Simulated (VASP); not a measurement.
Here is a VASP 6.6.1 calculation.

File INCAR:

```
METAGGA = R2SCAN
ISMEAR = 0
SIGMA = 0.03
LWAVE = F
LCHARG = F
NBANDS = 22
PREC = Accurate
LASPH = T
LREAL = F
ALGO = Normal
EDIFF = 1E-6
NELM = 120
GGA_COMPAT = F
ENCUT = 270
EFERMI = MIDGAP
LMIXTAU = T
```

KPOINTS

```
Automatic mesh
0
Gamma
  5 5 5
  0 0 0
```

File KPOINTS_OPT:

```
path GXMGRX,MR
12
line-mode
reciprocal
 0.0000000000  0.0000000000  0.0000000000  G
 0.0000000000  0.5000000000  0.0000000000  X

 0.0000000000  0.5000000000  0.0000000000  X
 0.5000000000  0.5000000000  0.0000000000  M

 0.5000000000  0.5000000000  0.0000000000  M
 0.0000000000  0.0000000000  0.0000000000  G

 0.0000000000  0.0000000000  0.0000000000  G
 0.5000000000  0.5000000000  0.5000000000  R

 0.5000000000  0.5000000000  0.5000000000  R
 0.0000000000  0.5000000000  0.0000000000  X

 0.5000000000  0.5000000000  0.0000000000  M
 0.5000000000  0.5000000000  0.5000000000  R
```

Contents of POSCAR:

```
TlBr
1.0
    3.9800000000      0.0000000000      0.0000000000
    0.0000000000      3.9800000000      0.0000000000
    0.0000000000      0.0000000000      3.9800000000
Tl Br
1 1
Direct
    0.0000000000      0.0000000000      0.0000000000
    0.5000000000      0.5000000000      0.5000000000
```

Potentials or basis: VASP PAW PBE potentials, release 64 (Tl_d, Br).

Run with:

```bash
$ cat potpaw_PBE.64/Tl_d/POTCAR potpaw_PBE.64/Br/POTCAR > POTCAR
$ mpirun -np 1 vasp_std > vasp.out
```

(1) What does it give for the band gap along the path?

## Answers

(1) 2.30 eV.

Caveat: spin-orbit coupling is left out, which moves the levels of the heavy elements.

The r2SCAN band structure behind this (2 atoms in its input) took 26 s (wall time) on one MPI rank of Intel Xeon 6975P-C (Granite Rapids). The host was shared with other jobs, which can slow a run.
